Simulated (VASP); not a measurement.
Wanted: the native input for a VASP 6.6.1 run.

| Property | Result |
| --- | --- |
| Task | single point |
| Functional | PBEsol |
| Potentials or basis | VASP PAW PBE potentials, release 64 (Au) |
| Cutoff | 520 eV |
| k mesh | 18 × 18 × 10 |
| Occupations | gaussian, width 0.15 eV |
| Spin | no spin polarisation |
| Dipole correction | no |
| Further INCAR settings | ALGO = Fast; EDIFF = 1e-06; NBANDS = 18 |

The structure of Au lies in POSCAR:

```
Au
1.0
    2.9434983866      0.0000000000      0.0000000000
   -1.4717491933      2.5491443788      0.0000000000
    0.0000000000      0.0000000000      4.8800000000
Au
2
Direct
    0.3333333333      0.6666666667      0.7500000000
    0.6666666667      0.3333333333      0.2500000000
```

This isn't the form of Au at room conditions, which is fcc.

This cell differs from its parent crystal: strain +0.015 along x and y, +0.000 along z.

These files were run (other wordings do the same):

INCAR

```
SYSTEM = Au
PREC     = Accurate       ! precision mode
ENCUT    = 520            ! plane-wave cutoff, eV
EDIFF    = 1E-6           ! SCF threshold, eV
ISMEAR   = 0              ! smearing method
SIGMA    = 0.15           ! smearing width, eV
LREAL    = .FALSE.        ! projectors in reciprocal space
LASPH    = .TRUE.         ! aspherical terms in the spheres
NELM     = 80             ! most SCF steps
ALGO     = Fast           ! electronic algorithm
ISIF     = 2              ! what is computed and relaxed
LWAVE    = .FALSE.        ! write WAVECAR
LCHARG   = .TRUE.         ! write CHGCAR
GGA      = PS             ! functional
LELF     = .TRUE.         ! ELF
LVHAR    = .TRUE.       
NBANDS   = 18             ! bands
```

KPOINTS

```
Automatic mesh
0
G
  18 18 10
  0 0 0
```

Potentials or basis: VASP PAW PBE potentials, release 64 (Au).

The run is started by

```console
$ cat potpaw_PBE.64/Au/POTCAR > POTCAR
$ mpirun -np 1 vasp_std > vasp.out
```

It gave:

```yaml
Pressure: -10.2 GPa
Band_gap_on_the_k_mesh: zero (bands 11 and 12 overlap by 6.39 eV)
```

Caveat: the cell differs from its parent crystal (strain +0.015 along x and y, +0.000 along z); the cell stands under tension; the PAW data sets were made with another functional, which shifts forces and pressure a little; spin-orbit coupling is left out, which moves the levels of the heavy elements.

Wall time 87 s on 1 thread of AMD EPYC 7R13 Processor (Zen 3) (shared host), peak memory 0.21 GiB.
